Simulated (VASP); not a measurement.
# Ag (Fm-3m) in VASP: a series of runs

The runs below take Ag through elastic constants, with PBEsol.

Everything below comes from runs of VASP 6.6.1. Logs are shortened: lines on timing, memory, paths and dates and some standing lists are left out, and cuts for length are marked.

### 1 The cell of the first run

The structure is cubic, space group Fm-3m (No. 225). Conventional cell: a = 3.926 Å, b = 3.926 Å, c = 3.926 Å, α = 90.00°, β = 90.00°, γ = 90.00°. Within 3.7 Å of Ag (site symmetry m-3m) lie 12 Ag at 2.78 Å.

### 2 Elastic constants, PBEsol

The input, INCAR:

```
PREC = Accurate
ENCUT = 600
EDIFF = 1E-8
ISMEAR = -1
SIGMA = 0.1
LREAL = F
LASPH = T
NELM = 60
ALGO = Normal
ISIF = 3
LWAVE = F
LCHARG = T
GGA = PS
NBANDS = 12
IBRION = 6
NFREE = 2
POTIM = 0.015
NSW = 1
```

The input, KPOINTS:

```
regular mesh
0
Gamma
  24 24 24
```

The input, POSCAR:

```
Ag
1.0
    0.0000000000      1.9630954950      1.9630954950
    1.9630954950      0.0000000000      1.9630954950
    1.9630954950      1.9630954950      0.0000000000
Ag
1
Direct
    0.0000000000      0.0000000000      0.0000000000
```

Potentials or basis: VASP PAW PBE potentials, release 64 (Ag).

Launch:

```sh
$ cat potpaw_PBE.64/Ag/POTCAR > POTCAR
$ mpirun -np 1 vasp_std > vasp.out
```

OUTCAR:

```text
PREC = Accurate
   ENCUT = 600
   EDIFF = 1E-8
   ISMEAR = -1
   LREAL = F
   LASPH = T
   NELM = 60
   ISIF = 3
   GGA = PS
   IBRION = 6
   NFREE = 2
   POTIM = 0.015
   NSW = 1

 ion  position               nearest neighbor table
   1  0.000  0.000  0.000-

  LATTYP: Found a face centered cubic cell.
 ALAT       =     3.9261909900

  Lattice vectors:

 A1 = (   0.0000000000,   1.9630954950,   1.9630954950)
 A2 = (   1.9630954950,   0.0000000000,   1.9630954950)
 A3 = (   1.9630954950,   1.9630954950,   0.0000000000)

Analysis of symmetry for initial positions (statically):
=====================================================================
 Subroutine PRICEL returns:
 Original cell was already a primitive cell.

 Routine SETGRP: Setting up the symmetry group for a
 face centered cubic supercell.

 Subroutine GETGRP returns: Found 48 space group operations
 (whereof 48 operations were pure point group operations)
 out of a pool of 48 trial point group operations.

The static configuration has the point symmetry O_h .

Analysis of symmetry for dynamics (positions and initial velocities):
=====================================================================
 Subroutine PRICEL returns:
 Original cell was already a primitive cell.

 Routine SETGRP: Setting up the symmetry group for a
 face centered cubic supercell.

 Subroutine GETGRP returns: Found 48 space group operations
 (whereof 48 operations were pure point group operations)
 out of a pool of 48 trial point group operations.

The dynamic configuration has the point symmetry O_h .

 Subroutine INISYM returns: Found 48 space group operations
 (whereof 48 operations are pure point group operations),
 and found     1 'primitive' translations

----------------------------------------------------------------------------------------

                                     Primitive cell

  volume of cell :      15.1305

  direct lattice vectors                    reciprocal lattice vectors
     0.000000000  1.963095495  1.963095495    -0.254699785  0.254699785  0.254699785
     1.963095495  0.000000000  1.963095495     0.254699785 -0.254699785  0.254699785
     1.963095495  1.963095495  0.000000000     0.254699785  0.254699785 -0.254699785

  length of vectors
     2.776236273  2.776236273  2.776236273     0.441152968  0.441152968  0.441152968

  position of ions in fractional coordinates (direct lattice)
     0.000000000  0.000000000  0.000000000

  ion indices of the primitive-cell ions
   primitive index   ion index
                 1           1

----------------------------------------------------------------------------------------

 KPOINTS: regular mesh

Automatic generation of k-mesh.
 Grid dimensions read from file:
 generate k-points for:   24   24   24

 Generating k-lattice:

  Cartesian coordinates                     Fractional coordinates (reciprocal lattice)
    -0.010612491  0.010612491  0.010612491     0.041666667  0.000000000  0.000000000
     0.010612491 -0.010612491  0.010612491     0.000000000  0.041666667  0.000000000
     0.010612491  0.010612491 -0.010612491     0.000000000  0.000000000  0.041666667

  Length of vectors
     0.018381374  0.018381374  0.018381374

  Shift w.r.t. Gamma in fractional coordinates (k-lattice)
     0.000000000  0.000000000  0.000000000

 Subroutine IBZKPT returns following result:
 ===========================================

[... 92 lines left out ...]
  ext. energy  EPLUGINS =         0.00000000
  ---------------------------------------------------
  free energy    TOTEN  =        -3.25233179 eV

  energy without entropy =       -3.24536478  energy(sigma->0) =       -3.24884829

------------------------ aborting loop because EDIFF is reached ----------------------------------------

  FORCE on cell =-STRESS in cart. coord.  units (eV):
  Direction    XX          YY          ZZ          XY          YZ          ZX
  --------------------------------------------------------------------------------------
  -------------------------------------------------------------------------------------
  Total        1.3799656      1.3799656      1.3799656     -0.0000000      0.0000000      0.0000000
  in kB      146.1250161    146.1250161    146.1250161     -0.0000000      0.0000000      0.0000000
  external PRESSURE =     146.1250161 kB  Pullay stress =       0.0000000 kB
[... 86 lines left out ...]
  FREE ENERGIE OF THE ION-ELECTRON SYSTEM (eV)
  ---------------------------------------------------
  free  energy   TOTEN  =        -3.2290478968 eV

  energy  without entropy=       -3.2220701383  energy(sigma->0) =       -3.22555902

 E-fermi :   9.8131     XC(G=0): -13.0474

 val. band max:        9.7969989729   @ k =   0.4583   0.0000   0.2500
 cond. band min:       9.8371372769   @ k =   0.5000   0.0417   0.1667
 fundamental gap:      0.0401383040
 Fermi energy:         9.8131285055

 k-point     1 :       0.0000    0.0000    0.0000
  band No.  band energies     occupation
      1       1.1345      2.00000
      2       4.5140      2.00000
      3       4.6259      2.00000
      4       4.6259      2.00000
      5       5.7859      2.00000
      6       5.9046      2.00000
      7      25.9474      0.00000
      8      29.9599      0.00000
      9      30.2298      0.00000
     10      30.2298      0.00000
     11      35.2450      0.00000
     12      37.2990      0.00000
[... 333 lines left out ...]
      1       2.7272      2.00000
      2       4.4963      2.00000
      3       4.6666      2.00000
      4       6.5476      2.00000
      5       6.7609      2.00000
      6       8.6336      1.99998
      7      14.7596      0.00000
      8      25.2710      0.00000
      9      28.5537      0.00000
     10      28.5755      0.00000
     11      34.1220      0.00000
     12      34.5004      0.00000

 [... further k-points ...]

[... ionic steps 4 to 12 ...]

--------------------------------------- Ionic step       13  -------------------------------------------

 number of electron      10.9999999 magnetization

------------------------ aborting loop because EDIFF is reached ----------------------------------------
[... 65 lines left out ...]
--------------------------------------- Ionic step       15  -------------------------------------------

 number of electron      11.0000000 magnetization

 Free energy of the ion-electron system (eV)
  ---------------------------------------------------
  ext. energy  EPLUGINS =         0.00000000
  ---------------------------------------------------
  free energy    TOTEN  =        -3.25233239 eV

  energy without entropy =       -3.24536538  energy(sigma->0) =       -3.24884889

 E-fermi :  10.0539     XC(G=0): -13.1397

 val. band max:       10.0011158454   @ k =   0.4583   0.2500   0.0000
 cond. band min:      10.0640849943   @ k =   0.5000   0.1667   0.0417
 fundamental gap:      0.0629691489
 Fermi energy:        10.0539033358

 k-point     1 :       0.0000    0.0000    0.0000
  band No.  band energies     occupation
      1       1.2484      2.00000
      2       4.7583      2.00000
      3       4.7583      2.00000
      4       4.7583      2.00000
      5       6.0497      2.00000
      6       6.0497      2.00000
      7      26.1975      0.00000
      8      30.4824      0.00000
      9      30.4824      0.00000
     10      30.4824      0.00000
     11      35.6332      0.00000
     12      37.6623      0.00000
[... 373 lines left out ...]
  FREE ENERGIE OF THE ION-ELECTRON SYSTEM (eV)
  ---------------------------------------------------
  free  energy   TOTEN  =        -3.2523323858 eV

  energy  without entropy=       -3.2453653844  energy(sigma->0) =       -3.24884889

 INTERNAL STRAIN TENSORS FROM STRAINED CELLS
 ============================================

 INTERNAL STRAIN TENSOR FOR ION    1 for displacements in x,y,z  (eV/Angst):
          X           Y           Z          XY          YZ          ZX
  --------------------------------------------------------------------------------
  x     0.00000     0.00000     0.00000     0.00000    -0.00000     0.00000
  y     0.00000     0.00000     0.00000    -0.00000    -0.00000     0.00000
  z     0.00000     0.00000     0.00000    -0.00000     0.00000     0.00000

 INTERNAL STRAIN TENSORS FROM DISPLACED ATOMS
 ============================================

 INTERNAL STRAIN TENSOR FOR ION    1 for displacements in x,y,z  (eV/Angst):
          X           Y           Z          XY          YZ          ZX
  --------------------------------------------------------------------------------
  x     0.00000     0.00000     0.00000     0.00000     0.00000     0.00000
  y     0.00000     0.00000     0.00000     0.00000     0.00000     0.00000
  z     0.00000     0.00000     0.00000     0.00000     0.00000     0.00000

 Eigenvectors and eigenvalues of the dynamical matrix
 ----------------------------------------------------

   1 f  =    0.000000 THz     0.000000 2PiTHz    0.000000 cm-1     0.000000 meV
             X         Y         Z           dx          dy          dz
      0.000000  0.000000  0.000000    -0.979198    0.202909    0.000000

   2 f  =    0.000000 THz     0.000000 2PiTHz    0.000000 cm-1     0.000000 meV
             X         Y         Z           dx          dy          dz
      0.000000  0.000000  0.000000     0.000000    0.000000    1.000000

   3 f  =    0.000000 THz     0.000000 2PiTHz    0.000000 cm-1     0.000000 meV
             X         Y         Z           dx          dy          dz
      0.000000  0.000000  0.000000     0.202909    0.979198    0.000000

--------------------------------------------------------------------------------------------------------

 ELASTIC MODULI CONTR FROM IONIC RELAXATION (kBar)
 Direction    XX          YY          ZZ          XY          YZ          ZX
 --------------------------------------------------------------------------------
 XX           0.0000      0.0000      0.0000      0.0000      0.0000      0.0000
 YY           0.0000      0.0000      0.0000      0.0000      0.0000      0.0000
 ZZ           0.0000      0.0000      0.0000      0.0000      0.0000      0.0000
 XY           0.0000      0.0000      0.0000      0.0000      0.0000      0.0000
 YZ           0.0000      0.0000      0.0000      0.0000      0.0000      0.0000
 ZX           0.0000      0.0000      0.0000      0.0000      0.0000      0.0000
 --------------------------------------------------------------------------------

 TOTAL ELASTIC MODULI (kBar)
 Direction    XX          YY          ZZ          XY          YZ          ZX
 --------------------------------------------------------------------------------
 XX        2228.3077   1632.7659   1632.7659     -0.0000      0.0000      0.0000
 YY        1632.7659   2228.3077   1632.7659     -0.0000      0.0000      0.0000
 ZZ        1632.7659   1632.7659   2228.3077      0.0000      0.0000     -0.0000
 XY          -0.0000     -0.0000      0.0000    913.1047     -0.0000      0.0000
 YZ           0.0000      0.0000      0.0000     -0.0000    913.1047      0.0000
 ZX           0.0000      0.0000     -0.0000      0.0000      0.0000    913.1047
 --------------------------------------------------------------------------------
```

Run time: 19 min. Hardware: 1 thread of Intel Xeon 6975P-C (Granite Rapids), shared host; peak memory 1.4 GiB.

Results:

| Item | Value |
| --- | --- |
| Elastic constants C11, C12, C44 | 237, 178, 91 GPa |
| Voigt bulk modulus | 198 GPa |

Elastic tensor in Voigt notation (GPa, in the Cartesian axes of the cell as first typed):
```
237 178 178   0   0   0
178 237 178   0   0   0
178 178 237   0   0   0
  0   0   0  91   0   0
  0   0   0   0  91   0
  0   0   0   0   0  91
```

Clamped-ion elastic tensor (GPa):
```
237 178 178   0   0   0
178 237 178   0   0   0
178 178 237   0   0   0
  0   0   0  91   0   0
  0   0   0   0  91   0
  0   0   0   0   0  91
```

Note on the elastic constants: the cell is under a pressure of 14.6 GPa, the mean of the first three numbers on the first "in kB" line of OUTCAR. With IBRION = 6, VASP's tables follow a convention in which the nine constants of the upper-left block (C11, C12, …, C33) lack the cell's pressure, while stability, moduli and sound speeds follow from the slopes of stress against strain, which include it. So 14.6 GPa was added to those nine, and the others, such as C44, are unchanged. That makes C11 237 GPa in place of 223, and the Voigt bulk modulus 198 GPa in place of 183. The table in the OUTCAR excerpt is as VASP printed it.

Caveat: the cell is under stress, which shifts elastic constants; the PAW data sets were made with another functional, which shifts forces and pressure a little.

### 3 Elastic constants, PBEsol

This run uses another cell than the first one, of 15.54 Å³/atom.

The input, INCAR:

```
SYSTEM = Ag
PREC     = Accurate       ! precision mode
ENCUT    = 600            ! plane-wave cutoff, eV
EDIFF    = 1E-8           ! SCF threshold, eV
ISMEAR   = -1             ! smearing method
SIGMA    = 0.1            ! smearing width, eV
LREAL    = .FALSE.        ! projectors in reciprocal space
LASPH    = .TRUE.         ! aspherical terms in the spheres
NELM     = 80             ! most SCF steps
ALGO     = Normal         ! electronic algorithm
ISIF     = 3              ! what is computed and relaxed
LWAVE    = .FALSE.        ! write WAVECAR
LCHARG   = .FALSE.        ! write CHGCAR
GGA      = PS             ! functional
IBRION   = 6              ! ionic algorithm
NFREE    = 2            
POTIM    = 0.015          ! step
NSW      = 1              ! ionic steps
```

The input, KPOINTS:

```
regular mesh
0
G
  24 24 24
  0 0 0
```

The input, POSCAR:

```
Ag
1.0
    0.0000000000      1.9807885711      1.9807885711
    1.9807885711      0.0000000000      1.9807885711
    1.9807885711      1.9807885711      0.0000000000
Ag
1
Direct
    0.0000000000      0.0000000000      0.0000000000
```

Potentials or basis: VASP PAW PBE potentials, release 64 (Ag).

Launch:

```sh
$ cat potpaw_PBE.64/Ag/POTCAR > POTCAR
$ mpirun -np 1 vasp_std > vasp.out
```

OUTCAR:

```text
SYSTEM = Ag
   PREC = Accurate
   ENCUT = 600
   EDIFF = 1E-8
   ISMEAR = -1
   LREAL = .FALSE.
   LASPH = .TRUE.
   NELM = 80
   ISIF = 3
   GGA = PS
   IBRION = 6
   NFREE = 2
   POTIM = 0.015
   NSW = 1

 ion  position               nearest neighbor table
   1  0.000  0.000  0.000-

  LATTYP: Found a face centered cubic cell.
 ALAT       =     3.9615771422
[... 719 lines left out ...]
      0.000000  0.000000  0.000000    -0.507412   -0.861704    0.000000

   2 f  =    0.000000 THz     0.000000 2PiTHz    0.000000 cm-1     0.000000 meV
             X         Y         Z           dx          dy          dz
      0.000000  0.000000  0.000000    -0.861704    0.507412    0.000000

   3 f  =    0.000000 THz     0.000000 2PiTHz    0.000000 cm-1     0.000000 meV
             X         Y         Z           dx          dy          dz
      0.000000  0.000000  0.000000     0.000000    0.000000    1.000000

--------------------------------------------------------------------------------------------------------

 ELASTIC MODULI CONTR FROM IONIC RELAXATION (kBar)
 Direction    XX          YY          ZZ          XY          YZ          ZX
 --------------------------------------------------------------------------------
 XX           0.0000      0.0000      0.0000      0.0000      0.0000      0.0000
 YY           0.0000      0.0000      0.0000      0.0000      0.0000      0.0000
 ZZ           0.0000      0.0000      0.0000      0.0000      0.0000      0.0000
 XY           0.0000      0.0000      0.0000      0.0000      0.0000      0.0000
 YZ           0.0000      0.0000      0.0000      0.0000      0.0000      0.0000
 ZX           0.0000      0.0000      0.0000      0.0000      0.0000      0.0000
 --------------------------------------------------------------------------------

 TOTAL ELASTIC MODULI (kBar)
 Direction    XX          YY          ZZ          XY          YZ          ZX
 --------------------------------------------------------------------------------
 XX        1988.9398   1444.1858   1444.1858      0.0000     -0.0000     -0.0000
 YY        1444.1858   1988.9398   1444.1858     -0.0000      0.0000     -0.0000
 ZZ        1444.1858   1444.1858   1988.9398     -0.0000      0.0000      0.0000
 XY           0.0000     -0.0000     -0.0000    813.8148      0.0000      0.0000
 YZ          -0.0000      0.0000      0.0000      0.0000    813.8148     -0.0000
 ZX          -0.0000     -0.0000      0.0000      0.0000     -0.0000    813.8148
 --------------------------------------------------------------------------------
```

OSZICAR:

```text
N       E                     dE             d eps       ncg     rms          rms(c)
DAV:   1     0.492087960272E+02    0.49209E+02   -0.63178E+03  7514   0.126E+03
DAV:   2    -0.324453943228E+01   -0.52453E+02   -0.50296E+02  7611   0.225E+02
DAV:   3    -0.366226799772E+01   -0.41773E+00   -0.41734E+00  8615   0.245E+01
[... 163 lines left out ...]
DAV:   3    -0.328372058125E+01    0.35726E-03   -0.89367E-04  8037   0.265E-01    0.117E-02
DAV:   4    -0.328371691023E+01    0.36710E-05   -0.12950E-05  7927   0.380E-02    0.419E-03
DAV:   5    -0.328371681966E+01    0.90574E-07   -0.91855E-07  8302   0.101E-02    0.953E-04
DAV:   6    -0.328371692869E+01   -0.10903E-06   -0.12131E-08  6171   0.136E-03    0.152E-04
DAV:   7    -0.328371693856E+01   -0.98678E-08   -0.16122E-09  3944   0.465E-04
  15 F= -.32837169E+01 E0= -.32801831E+01  d E =-.706764E-02
```

It took 16 min on 1 thread of Intel Xeon 6975P-C (Granite Rapids), shared host; peak memory 1.2 GiB.

What came out:

```
Elastic constants C11, C12, C44 : 209, 154, 81 GPa
Voigt bulk modulus              : 172 GPa
```

Elastic tensor in Voigt notation (GPa, in the Cartesian axes of the cell as first typed):
```
209 154 154   0   0   0
154 209 154   0   0   0
154 154 209   0   0   0
  0   0   0  81   0   0
  0   0   0   0  81   0
  0   0   0   0   0  81
```

Clamped-ion elastic tensor (GPa):
```
209 154 154   0   0   0
154 209 154   0   0   0
154 154 209   0   0   0
  0   0   0  81   0   0
  0   0   0   0  81   0
  0   0   0   0   0  81
```

Note on the elastic constants: here the cell is under a pressure of 9.7 GPa, so 9.7 GPa was added to the nine constants of the upper-left block (C11, C12, …, C33). That makes C11 209 GPa in place of 199, and the Voigt bulk modulus 172 GPa in place of 163. The table in the OUTCAR excerpt is as VASP printed it.

Caveat: the cell is under stress, which shifts elastic constants; the PAW data sets were made with another functional, which shifts forces and pressure a little.

### 4 Elastic constants, PBEsol

This run uses another cell than the first one, of 15.83 Å³/atom.

The input, INCAR:

```
SYSTEM = Ag
ALGO     = Normal         ! electronic algorithm
EDIFF    = 1E-8           ! SCF threshold, eV
ENCUT    = 600            ! plane-wave cutoff, eV
GGA      = PS             ! functional
IBRION   = 6              ! ionic algorithm
ISIF     = 3              ! what is computed and relaxed
ISMEAR   = -1             ! smearing method
LASPH    = .TRUE.         ! aspherical terms in the spheres
LCHARG   = .TRUE.         ! write CHGCAR
LREAL    = .FALSE.        ! projectors in reciprocal space
LWAVE    = .FALSE.        ! write WAVECAR
NBANDS   = 12             ! bands
NELM     = 60             ! most SCF steps
NFREE    = 2            
NSW      = 1              ! ionic steps
POTIM    = 0.015          ! step
PREC     = Accurate       ! precision mode
SIGMA    = 0.1            ! smearing width, eV
```

The input, KPOINTS:

```
k-points
0
G
  24 24 24
  0 0 0
```

The input, POSCAR:

```
Ag
1.0
    0.0000000000      1.9929006153      1.9929006153
    1.9929006153      0.0000000000      1.9929006153
    1.9929006153      1.9929006153      0.0000000000
Ag
1
Direct
    0.0000000000      0.0000000000      0.0000000000
```

Launch:

```sh
$ cat potpaw_PBE.64/Ag/POTCAR > POTCAR
$ mpirun -np 1 vasp_std > vasp.out
```

Run time: 20 min. Hardware: 1 thread of Intel Xeon 6975P-C (Granite Rapids), shared host; peak memory 1.4 GiB.

The run converged. Its results:

- Elastic constants C11, C12, C44: 191, 139, 75 GPa
- Voigt bulk modulus: 156 GPa

Elastic tensor in Voigt notation (GPa, in the Cartesian axes of the cell as first typed):
```
191 139 139   0   0   0
139 191 139   0   0   0
139 139 191   0   0   0
  0   0   0  75   0   0
  0   0   0   0  75   0
  0   0   0   0   0  75
```

Clamped-ion elastic tensor (GPa):
```
191 139 139   0   0   0
139 191 139   0   0   0
139 139 191   0   0   0
  0   0   0  75   0   0
  0   0   0   0  75   0
  0   0   0   0   0  75
```

Note on the elastic constants: here the cell is under a pressure of 6.7 GPa, so 6.7 GPa was added to the nine constants of the upper-left block (C11, C12, …, C33). That makes C11 191 GPa in place of 184, and the Voigt bulk modulus 156 GPa in place of 150.

Caveat: the cell is under stress, which shifts elastic constants; the PAW data sets were made with another functional, which shifts forces and pressure a little.
